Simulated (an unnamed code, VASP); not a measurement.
## PtF2: VASP beside the unnamed code

```xyz
6
Lattice="4.8543 0.0000 0.0000 0.0000 4.8543 0.0000 0.0000 0.0000 4.8543" Properties=species:S:1:pos:R:3 pbc="T T T"
Pt    2.4272    2.4272    2.4272
Pt    0.0000    0.0000    0.0000
F     1.2136    1.2136    1.2136
F     3.6407    3.6407    1.2136
F     3.6407    1.2136    3.6407
F     1.2136    3.6407    3.6407
```

Alike in both runs: functional PBE; k mesh 3 × 3 × 3; occupations gaussian, width 0.15 eV; no spin polarisation.

The unnamed code relaxed the structure, and its values are those at the end. VASP's run is a single point on that final structure, the one shown.

|  | VASP | unnamed code |
| --- | --- | --- |
| version | VASP 6.6.1 | unnamed code |
| potentials or method | VASP PAW PBE potentials, release 64 (Pt, F) | scalar-relativistic, plane waves, PAW |
| plane-wave cutoff (eV) | 600 | 420 |
| valence electrons in the cell | 48 | 64 |

|  | VASP | unnamed code | unnamed code less VASP |
| --- | --- | --- | --- |
| gap on the k mesh at the Fermi level (eV) | none | none | - |
| pressure (GPa) | 0.6 | 0.7 | +0.08 |

A gap of «none» marks a metal or a gap that the smearing closes. The functional is the same, so the differences come from potentials, cutoffs and numerics. VASP's potentials hold 48 valence electrons a cell and the unnamed code's 64, so a difference there can come from the potentials and not from the codes.

The k mesh is coarse, so the values compare programs but aren't converged. Neither program's run includes spin-orbit coupling.

How long it took:

- unnamed code: 12 s of wall time on 1 thread of an Intel Xeon Platinum 8259CL (Skylake/Cascade Lake), started by `dft run input.yaml --threads 1 --pin off --max-ram 2560MiB --backend cpu --events-out ev --progress --plain --runs-dir out`.

Each time is that of a single run on a host shared with other jobs, which can slow it. The unnamed code's time covers its whole relaxation, of 7 steps. The unnamed code was a development build.
